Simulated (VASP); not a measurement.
Wanted: the native input for a VASP 6.6.1 run.

- Task: single point
- Functional: revPBE
- Potentials or basis: VASP PAW PBE potentials, release 64 (Cu)
- Cutoff: 520 eV
- k mesh: 12 × 12 × 16
- Occupations: fermi-dirac, width 0.1 eV
- Spin: no spin polarisation
- Dipole correction: no
- Further INCAR settings: ALGO = Normal; EDIFF = 1e-07; NBANDS = 24

The structure of Cu lies in POSCAR:

```
Cu
1.0
    4.1055214898      0.0000000000      0.0000000000
   -2.0527607449      3.5554859060      0.0000000000
    0.0000000000      0.0000000000      2.4663523359
Cu
3
Direct
    0.0000000000      1.0000000000      1.0000000000
    0.3333333333      0.6666666667      0.5000000000
    0.6666666667      0.3333333333      0.5000000000
```

This isn't the form of Cu at room conditions, which is fcc.

These files were run (other wordings do the same):

INCAR

```
SYSTEM = Cu
ALGO = Normal
EDIFF = 1E-7
ENCUT = 520
GGA = RE
ISIF = 2
ISMEAR = -1
LASPH = .True.
LCHARG = .True.
LELF = .True.
LREAL = .False.
LVHAR = .True.
LWAVE = .False.
NBANDS = 24
NELM = 80
PREC = Accurate
SIGMA = 0.1
```

KPOINTS

```
k-points
0
Gamma
  12 12 16
  0 0 0
```

Potentials or basis: VASP PAW PBE potentials, release 64 (Cu).

Launch:

```sh
$ cat potpaw_PBE.64/Cu/POTCAR > POTCAR
$ mpirun -np 1 vasp_std > vasp.out
```

Results of the run:

```yaml
Pressure: 6.1 GPa
Band_gap_on_the_k_mesh: zero (an odd number of electrons rules out a gap without spin polarisation)
```

Caveat: the cell stands under pressure; the PAW data sets were made with another functional, which shifts forces and pressure a little.

Run time: 86 s on 1 thread of AMD EPYC 9R14 (Zen 4), with other jobs on the host, peak memory 0.2 GiB.
